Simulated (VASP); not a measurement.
A run of VASP 6.6.1 is set up as follows.

File INCAR:

```
ALGO = Normal
EDIFF = 1E-6
ENCUT = 500
GGA = PS
GGA_COMPAT = False
ISIF = 2
ISMEAR = -1
LASPH = True
LCHARG = False
LREAL = False
LWAVE = False
NBANDS = 10
NELM = 120
PREC = Accurate
SIGMA = 0.08
```

File KPOINTS:

```
k-points
0
Gamma
  19 19 19
```

Contents of POSCAR:

```
Cl
1.0
   -1.3373381052      1.3373381052      1.3373381052
    1.3373381052     -1.3373381052      1.3373381052
    1.3373381052      1.3373381052     -1.3373381052
Cl
1
Direct
    0.0000000000      0.0000000000      0.0000000000
```

Potentials or basis: VASP PAW PBE potentials, release 64 (Cl).

Run with:

```console
$ cat potpaw_PBE.64/Cl/POTCAR > POTCAR
$ mpirun -np 1 vasp_std > vasp.out
```

Task: Estimate the pressure.

Result: 159.7 GPa.

Task: Estimate the band gap on the k mesh.

Result: Zero (an odd number of electrons rules out a gap without spin polarisation).

Caveat: the cell stands under pressure; the PAW data sets were made with another functional, which shifts forces and pressure a little; an odd number of electrons without spin polarisation forces a metal; a magnetic or distorted state may lie lower.

The PBEsol single point behind this took 16 s of wall time on one MPI rank of Intel Xeon 8481C. The host was shared, so the time is rough.
